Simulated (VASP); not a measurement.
Write the native input for VASP 6.6.1 that does the following.

- Task: relaxation of cell and atoms
- Functional: PBE
- Potentials or basis: VASP PAW PBE potentials, release 64 (Mg, Ti_sv, O)
- Cutoff: 600 eV
- k mesh: 6 × 6 × 12
- Occupations: gaussian, width 0.1 eV
- Spin: no spin polarisation
- Dipole correction: no
- Further INCAR settings: ALGO = Normal; EDIFF = 1e-07; IBRION = 2; EDIFFG = -0.01; NSW = 100; ISIF = 3

The structure of Mg2Ti3O3 lies in POSCAR:

```
Mg2Ti3O3
1.0
    6.5047913405      0.0000000000      0.0000000000
   -3.2523956703      5.6333145472      0.0000000000
    0.0000000000      0.0000000000      2.7976168962
Mg Ti O
2 3 3
Direct
    0.0000000000      0.0000000000      0.5000000000
    0.6666666667      0.3333333333      0.0000000000
    0.5902374968      0.7951187484      0.0000000000
    0.2048812516      0.7951187484      0.0000000000
    0.2048812516      0.4097625032      0.0000000000
    0.9979797849      0.4989898924      0.5000000000
    0.5010101076      0.4989898924      0.5000000000
    0.5010101076      0.0020202151      0.5000000000
```

The cell was generated, and may not be a known phase.

The input as run:

INCAR

```
SYSTEM = Mg2Ti3O3
PREC = Accurate ; ENCUT = 600
EDIFF = 1E-7 ; ISMEAR = 0
SIGMA = 0.1 ; LREAL = .False.
LASPH = .True. ; NELM = 60
ALGO = Normal ; ISIF = 3
LWAVE = .False. ; LCHARG = .False.
GGA = PE ; IBRION = 2
NSW = 100 ; EDIFFG = -0.01
```

KPOINTS

```
Automatic mesh
0
Gamma
  6 6 12
  0 0 0
```

Potentials or basis: VASP PAW PBE potentials, release 64 (Mg, Ti_sv, O).

The run is started by

```bash
$ cat potpaw_PBE.64/Mg/POTCAR potpaw_PBE.64/Ti_sv/POTCAR potpaw_PBE.64/O/POTCAR > POTCAR
$ mpirun -np 1 vasp_std > vasp.out
```

It gave:

The relaxed volume is 12.82 Å³/atom. The relaxed cell is a = 6.531 Å, b = 6.531 Å, c = 2.776 Å, α = 90.00°, β = 90.00°, γ = 120.00° and the space group after relaxing (to 0.1 Å) is P-6m2 (No. 187). The energy gained by relaxing is 0.8 meV/atom, the ionic steps are 9 and the pressure after relaxing is 0.0 GPa. The band gap on the k mesh is zero (bands 29 and 30 overlap by 0.67 eV).

It took 52 min on 1 thread of Intel Xeon 8259CL, on a shared host, peak memory 0.4 GiB.
